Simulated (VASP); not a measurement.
# SiO2 (P1) in VASP: single point with PBE

Aim: the single point of SiO2 with PBE.

All numbers are computed with VASP 6.6.1; they aren't measurements. Logs are shortened: lines on timing, memory, paths and dates and some standing lists are left out, and cuts for length are marked.

## (1) The cell of the first run

The typed cell holds 24 atoms: a = 7.160 Å, b = 7.160 Å, c = 7.160 Å, α = 90.00°, β = 90.00°, γ = 90.00°.

## (2) Single point, PBE

Contents of INCAR:

```
SYSTEM = SiO2
PREC = Accurate
ENCUT = 600
EDIFF = 1E-6
ISMEAR = 0
SIGMA = 0.01
LREAL = .False.
LASPH = .True.
NELM = 120
ALGO = Normal
ISIF = 2
LWAVE = .False.
LCHARG = .False.
GGA = PE
NBANDS = 82
GGA_COMPAT = .False.
```

Contents of KPOINTS:

```
Automatic mesh
0
Gamma
  1 1 1
  0 0 0
```

Contents of POSCAR:

```
SiO2
1.0
    7.1600000000      0.0000000000      0.0000000000
    0.0000000000      7.1600000000      0.0000000000
    0.0000000000      0.0000000000      7.1600000000
Si O
8 16
Direct
    0.0000000000      0.0000000000      0.0000000000
    0.2500000000      0.2500000000      0.2500000000
    0.0000000000      0.5000000000      0.5000000000
    0.2500000000      0.7500000000      0.7500000000
    0.5000000000      0.0000000000      0.5000000000
    0.7500000000      0.2500000000      0.7500000000
    0.5000000000      0.5000000000      0.0000000000
    0.7500000000      0.7500000000      0.2500000000
    0.1250000000      0.1250000000      0.1250000000
    0.1250000000      0.8750000000      0.8750000000
    0.8750000000      0.1250000000      0.8750000000
    0.8870000000      0.8680000000      0.1290000000
    0.1250000000      0.6250000000      0.6250000000
    0.1250000000      0.3750000000      0.3750000000
    0.8750000000      0.6250000000      0.3750000000
    0.8750000000      0.3750000000      0.6250000000
    0.6250000000      0.1250000000      0.6250000000
    0.6250000000      0.8750000000      0.3750000000
    0.3750000000      0.1250000000      0.3750000000
    0.3750000000      0.8750000000      0.6250000000
    0.6250000000      0.6250000000      0.1250000000
    0.6250000000      0.3750000000      0.8750000000
    0.3750000000      0.6250000000      0.8750000000
    0.3750000000      0.3750000000      0.1250000000
```

Potentials or basis: VASP PAW PBE potentials, release 64 (Si, O).

Started as:

```bash
cat potpaw_PBE.64/Si/POTCAR potpaw_PBE.64/O/POTCAR > POTCAR
mpirun -np 1 vasp_gam > vasp.out
```

OUTCAR:

```text
SYSTEM = SiO2
   PREC = Accurate
   ENCUT = 600
   EDIFF = 1E-6
   ISMEAR = 0
   LREAL = .False.
   LASPH = .True.
   NELM = 120
   ISIF = 2
   GGA = PE

 ion  position               nearest neighbor table
   1  0.000  0.000  0.000-  12 1.55  10 1.55  11 1.55   9 1.55   2 3.10   4 3.10   6 3.10   8 3.10

   2  0.250  0.250  0.250-   9 1.55  14 1.55  19 1.55  24 1.55   1 3.10   3 3.10   5 3.10   7 3.10

   3  0.000  0.500  0.500-  13 1.55  14 1.55  15 1.55  16 1.55   2 3.10   4 3.10   6 3.10   8 3.10

   4  0.250  0.750  0.750-  10 1.55  13 1.55  20 1.55  23 1.55   1 3.10   3 3.10   5 3.10   7 3.10

   5  0.500  0.000  0.500-  17 1.55  18 1.55  19 1.55  20 1.55   2 3.10   4 3.10   6 3.10   8 3.10

   6  0.750  0.250  0.750-  11 1.55  16 1.55  17 1.55  22 1.55   1 3.10   3 3.10   5 3.10   7 3.10

   7  0.500  0.500  0.000-  21 1.55  22 1.55  23 1.55  24 1.55   2 3.10   4 3.10   6 3.10   8 3.10

   8  0.750  0.750  0.250-  15 1.55  18 1.55  21 1.55  12 1.56   1 3.10   3 3.10   5 3.10   7 3.10

   9  0.125  0.125  0.125-   1 1.55   2 1.55
  10  0.125  0.875  0.875-   1 1.55   4 1.55
  11  0.875  0.125  0.875-   1 1.55   6 1.55
  12  0.887  0.868  0.129-   1 1.55   8 1.56
  13  0.125  0.625  0.625-   3 1.55   4 1.55
  14  0.125  0.375  0.375-   2 1.55   3 1.55
[... 8 lines left out ...]
  23  0.375  0.625  0.875-   4 1.55   7 1.55
  24  0.375  0.375  0.125-   2 1.55   7 1.55

  LATTYP: Found a simple cubic cell.
 ALAT       =     7.1600000000

  Lattice vectors:

 A1 = (   7.1600000000,   0.0000000000,   0.0000000000)
 A2 = (   0.0000000000,   7.1600000000,   0.0000000000)
 A3 = (   0.0000000000,   0.0000000000,   7.1600000000)

Analysis of symmetry for initial positions (statically):
=====================================================================
 Subroutine PRICEL returns:
 Original cell was already a primitive cell.

 Routine SETGRP: Setting up the symmetry group for a
 simple cubic supercell.

 Subroutine GETGRP returns: Found  1 space group operations
 (whereof  1 operations were pure point group operations)
 out of a pool of 48 trial point group operations.

The static configuration has the point symmetry C_1 .

Analysis of symmetry for dynamics (positions and initial velocities):
=====================================================================
 Subroutine PRICEL returns:
 Original cell was already a primitive cell.

 Routine SETGRP: Setting up the symmetry group for a
 simple cubic supercell.

 Subroutine GETGRP returns: Found  1 space group operations
 (whereof  1 operations were pure point group operations)
 out of a pool of 48 trial point group operations.

The dynamic configuration has the point symmetry C_1 .

 Subroutine INISYM returns: Found  1 space group operations
 (whereof  1 operations are pure point group operations),
 and found     1 'primitive' translations

----------------------------------------------------------------------------------------

                                     Primitive cell

  volume of cell :     367.0617

  direct lattice vectors                    reciprocal lattice vectors
     7.160000000  0.000000000  0.000000000     0.139664804  0.000000000  0.000000000
     0.000000000  7.160000000  0.000000000     0.000000000  0.139664804  0.000000000
     0.000000000  0.000000000  7.160000000     0.000000000  0.000000000  0.139664804

  length of vectors
     7.160000000  7.160000000  7.160000000     0.139664804  0.139664804  0.139664804

  position of ions in fractional coordinates (direct lattice)
     0.000000000  0.000000000  0.000000000
     0.250000000  0.250000000  0.250000000
     0.000000000  0.500000000  0.500000000
     0.250000000  0.750000000  0.750000000
     0.500000000  0.000000000  0.500000000
     0.750000000  0.250000000  0.750000000
[... 16 lines left out ...]
     0.375000000  0.625000000  0.875000000
     0.375000000  0.375000000  0.125000000

  ion indices of the primitive-cell ions
   primitive index   ion index
                 1           1
                 2           2
                 3           3
                 4           4
                 5           5
                 6           6
[... 16 lines left out ...]
                23          23
                24          24

----------------------------------------------------------------------------------------

 KPOINTS: Automatic mesh

Automatic generation of k-mesh.
 Grid dimensions read from file:
 generate k-points for:    1    1    1

 Generating k-lattice:

  Cartesian coordinates                     Fractional coordinates (reciprocal lattice)
     0.139664804  0.000000000  0.000000000     1.000000000  0.000000000  0.000000000
     0.000000000  0.139664804  0.000000000     0.000000000  1.000000000  0.000000000
     0.000000000  0.000000000  0.139664804     0.000000000  0.000000000  1.000000000

  Length of vectors
     0.139664804  0.139664804  0.139664804

  Shift w.r.t. Gamma in fractional coordinates (k-lattice)
     0.000000000  0.000000000  0.000000000

 Subroutine IBZKPT returns following result:
 ===========================================

 Found      1 irreducible k-points:

 Following reciprocal coordinates:
            Coordinates               Weight
  0.000000  0.000000  0.000000      1.000000
   k-points           NKPTS =      1   k-points in BZ     NKDIM =      1   number of bands    NBANDS=     82
   number of dos      NEDOS =    301   number of ions     NIONS =     24
   total plane-waves  NPLWV = 216000
   dimension x,y,z NGX =    60 NGY =   60 NGZ =   60
   dimension x,y,z NGXF=   120 NGYF=  120 NGZF=  120
   ions per type =               8  16
   NGX,Y,Z   is equivalent  to a cutoff of  13.93, 13.93, 13.93 a.u.
   NGXF,Y,Z  is equivalent  to a cutoff of  27.86, 27.86, 27.86 a.u.
 SYSTEM =  SiO2
   PREC   = accura    normal or accurate (medium, high low for compatibility)
   ISTART =      0    job   : 0-new  1-cont  2-samecut
   ICHARG =      2    charge: 1-file 2-atom 10-const
   ISPIN  =      1    spin polarized calculation?
   LNONCOLLINEAR =      F non collinear calculations
   LSORBIT =      F    spin-orbit coupling
   LASPH  =      T    aspherical Exc in radial PAW
   ENCUT  =  600.0 eV  44.10 Ry    6.64 a.u.  14.30 14.30 14.30*2*pi/ulx,y,z
   NELM   =    120;   NELMIN=  2; NELMDL= -5     # of ELM steps
   EDIFF  = 0.1E-05   stopping-criterion for ELM
   LREAL  =      F    real-space projection
   EDIFFG = 0.1E-04   stopping-criterion for IOM
   NSW    =      0    number of steps for IOM
   IBRION =     -1    ionic relax: 0-MD 1-quasi-New 2-CG
   NFREE  =      0    steps in history (QN), initial steepest desc. (CG)
   ISIF   =      2    stress and relaxation
   ISYM   =      2    0-nonsym 1-usesym 2-fastsym
   POTIM  = 0.5000    time-step for ionic-motion
   TEBEG  =    0.0;   TEEND  =   0.0 temperature during run
   PSTRESS=    0.0 pullay stress
   NELECT =     128.0000    total number of electrons
   NUPDOWN=      -1.0000    fix difference up-down
   EMIN   =  10.00;   EMAX   =-10.00  energy-range for DOS
   EFERMI =   0.00;   METHOD = LEGACY
   ISMEAR =     0;   SIGMA  =   0.01  broadening in eV -4-tet -1-fermi 0-gaus
   EFERMI_NEDOS =   21; number of points for ismear=-14 and -15
   IALGO  =     38    algorithm
   IMIX   =      4    mixing-type and parameters
     AMIX     =   0.40;   BMIX     =  1.00
     AMIX_MAG =   1.60;   BMIX_MAG =  1.00
  volume/ion in A,a.u.               =      15.29       103.21
  Fermi-wavevector in a.u.,A,eV,Ry     =   1.152299  2.177529 18.065716  1.327793
  Thomas-Fermi vector in A             =   2.288951
   LORBIT       =      0    0 simple, 1 ext, 2 COOP (PROOUT), +10 PAW based schemes
   GGA     = PE    functional components
   LHFCALC =     F    Hartree Fock is set to
   AEXX    =    0.0000 exact exchange contribution
   IVDW    =     0    specifies the selected vdW correction
   LEPSILON=     F    determine dielectric tensor
   LRPA    =     F    only Hartree local field effects (RPA)
 non-spin polarized calculation
 Gauss-broadening in eV      SIGMA  =   0.01
  energy-cutoff  :      600.00
  volume of cell :      367.06
 maximum number of plane-waves:      6099
 NGX is ok and might be reduce to    60
   NGX = 29   NGY = 29   NGZ = 29

 number of electron     128.0000080 magnetization

 Free energy of the ion-electron system (eV)
  ---------------------------------------------------
  ext. energy  EPLUGINS =         0.00000000
  ---------------------------------------------------
  free energy    TOTEN  =      -186.28816996 eV

  energy without entropy =     -186.28816996  energy(sigma->0) =     -186.28816996

 E-fermi :  -0.1052     XC(G=0):  -7.8418

 val. band max:       -0.1767935346   @ k =   0.0000   0.0000   0.0000
 cond. band min:       5.4705144380   @ k =   0.0000   0.0000   0.0000
 fundamental gap:      5.6473079726
 Fermi energy:        -0.1051672464

 k-point     1 :       0.0000    0.0000    0.0000
  band No.  band energies     occupation
      1     -20.1750      2.00000
      2     -19.2474      2.00000
      3     -19.2325      2.00000
      4     -19.2161      2.00000
      5     -19.2008      2.00000
      6     -19.1947      2.00000
[... 68 lines left out ...]
     75      10.4855      0.00000
     76      11.2973      0.00000
 [bands above 76 left out]

------------------------ aborting loop because EDIFF is reached ----------------------------------------

  FORCE on cell =-STRESS in cart. coord.  units (eV):
  Direction    XX          YY          ZZ          XY          YZ          ZX
  --------------------------------------------------------------------------------------
  -------------------------------------------------------------------------------------
  Total       51.8353891     51.9515845     51.9729589     -0.1040555      0.0763916      0.1034359
  in kB      226.2548400    226.7620181    226.8553148     -0.4541889      0.3334396      0.4514846
  external PRESSURE =     226.6240577 kB  Pullay stress =       0.0000000 kB

 VOLUME and BASIS-vectors are now :
 -----------------------------------------------------------------------------
  energy-cutoff  :      600.00
  volume of cell :      367.06
      direct lattice vectors                 reciprocal lattice vectors
     7.160000000  0.000000000  0.000000000     0.139664804  0.000000000  0.000000000
     0.000000000  7.160000000  0.000000000     0.000000000  0.139664804  0.000000000
     0.000000000  0.000000000  7.160000000     0.000000000  0.000000000  0.139664804

 POSITION                                       TOTAL-FORCE (eV/Angst)
 -----------------------------------------------------------------------------------
      0.00000      0.00000      0.00000         0.185593     -0.077921      0.035358
      1.79000      1.79000      1.79000        -0.062975     -0.006467     -0.020392
      0.00000      3.58000      3.58000        -0.035913      0.078444     -0.069367
      1.79000      5.37000      5.37000        -0.079688      0.032414      0.031855
      3.58000      0.00000      3.58000        -0.080466      0.034909      0.033388
      5.37000      1.79000      5.37000        -0.036162      0.078230     -0.069571
[... 16 lines left out ...]
      2.68500      4.47500      6.26500         0.033291     -0.013809      0.010324
      2.68500      2.68500      0.89500         0.040712      0.012817     -0.006677
 -----------------------------------------------------------------------------------
    total drift:                                0.000014      0.000082     -0.000053

  FREE ENERGIE OF THE ION-ELECTRON SYSTEM (eV)
  ---------------------------------------------------
  free  energy   TOTEN  =      -186.2881699560 eV

  energy  without entropy=     -186.2881699560  energy(sigma->0) =     -186.28816996
```

Run time: 96 s. Hardware: 1 thread of Intel Xeon 8259CL, shared host; peak memory 0.46 GiB.

Results:

- Free energy: -186.2882 eV
- Pressure: 22.7 GPa
- Largest force: 0.503 eV/Å

Forces on the atoms (eV/Å):
```
Si   0.186 -0.078  0.035
Si  -0.063 -0.006 -0.020
Si  -0.036  0.078 -0.069
Si  -0.080  0.032  0.032
Si  -0.080  0.035  0.033
Si  -0.036  0.078 -0.070
Si  -0.065 -0.009 -0.025
Si   0.336  0.043 -0.089
O    0.029  0.142 -0.019
O    0.091  0.037 -0.189
O   -0.059 -0.168  0.184
O   -0.483 -0.060  0.127
O    0.015 -0.010  0.009
O    0.016 -0.017  0.005
O   -0.071 -0.183  0.201
O   -0.018 -0.060  0.055
O    0.014 -0.010  0.008
O    0.092  0.031 -0.179
O    0.033 -0.014  0.010
O    0.054  0.011 -0.031
O    0.036  0.141 -0.017
O    0.015 -0.016  0.005
O    0.033 -0.014  0.010
O    0.041  0.013 -0.007
```

Caveat: the k points lie up to 0.88 Å⁻¹ apart.
